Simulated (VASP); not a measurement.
Wanted: the native input for a VASP 6.6.1 run.

* Task: single point
* Functional: PBE
* Potentials or basis: VASP PAW PBE potentials, release 64 (Ga_d, N, Mg)
* Cutoff: 520 eV
* k mesh: 1 × 1 × 1
* Occupations: fermi-dirac, width 0.01 eV
* Spin: no spin polarisation
* Dipole correction: no
* Further INCAR settings: LREAL = Auto; ALGO = Normal; EDIFF = 1e-06; NBANDS = 157

The structure of MgGa15N15 (a cell with a defect) lies in POSCAR:

```
MgGa15N15
1.0
    6.4372426888      0.0000000007      0.0000000000
   -3.2186213488      5.5748157007      0.0000000000
    0.0000000000      0.0000000000     10.4870679900
Ga N Mg
15 15 1
Direct
    0.3330678416      0.1664635528      0.2461575704
    0.1634298748      0.3297592796      0.4989027305
    0.3345668793      0.1671946516      0.7517755119
    0.1654875240      0.3324860870      0.9997971795
    0.3338846470      0.6668659243      0.2497761060
    0.1633850640      0.8333863993      0.4989243302
    0.3318901262      0.6658501112      0.7477440485
    0.1654858181      0.8328167202      0.9997997161
    0.8327832645      0.1630219235      0.2504661458
    0.8304603290      0.1668756178      0.7508990749
    0.6661166249      0.3329592786      0.9987843402
    0.8327891980      0.6695958000      0.2504657837
    0.6715973695      0.8357047789      0.5011783936
    0.8304491154      0.6634062861      0.7509027780
    0.6649581322      0.8323817437      0.9991347671
    0.1676335419      0.3327749815      0.1872795828
    0.3308660801      0.1653354409      0.9390860155
    0.1659580911      0.3309639785      0.6847392633
    0.3339448055      0.6668968656      0.4370692357
    0.1676410741      0.8347122540      0.1872831015
    0.3291141258      0.6644666646      0.9354315004
    0.1659448224      0.8347961862      0.6847484008
    0.8387839553      0.1587925143      0.4345400451
    0.6656993209      0.3327680561      0.1889672387
    0.8341388421      0.1668023292      0.9388224096
    0.6639960090      0.3319090307      0.6983747538
    0.8387700289      0.6797822167      0.4345439527
    0.6633416596      0.8315826738      0.1845928111
    0.8341277242      0.6671324869      0.9388231911
    0.6654979720      0.8326679365      0.6878807280
    0.6698886667      0.3348436571      0.5010325881
```

The input as run:

INCAR

```
PREC = Accurate
ENCUT = 520
EDIFF = 1E-6
ISMEAR = -1
SIGMA = 0.01
LREAL = Auto
LASPH = True
NELM = 120
ALGO = Normal
ISIF = 2
LWAVE = False
LCHARG = False
GGA = PE
NBANDS = 157
GGA_COMPAT = False
```

KPOINTS

```
Automatic mesh
0
Gamma
  1 1 1
```

Potentials or basis: VASP PAW PBE potentials, release 64 (Ga_d, N, Mg).

Launch:

```bash
$ cat potpaw_PBE.64/Ga_d/POTCAR potpaw_PBE.64/N/POTCAR potpaw_PBE.64/Mg/POTCAR > POTCAR
$ mpirun -np 1 vasp_gam > vasp.out
```

It gave:

```yaml
Pressure: 1.8 GPa
Largest_force: 0.018 eV/Å
Band_gap_on_the_k_mesh: 2.19 eV
```

Caveat: the k points lie up to 1.13 Å⁻¹ apart.

It took 3.7 min on 1 thread of Intel Xeon 8481C, with other jobs on the host, peak memory 0.43 GiB.
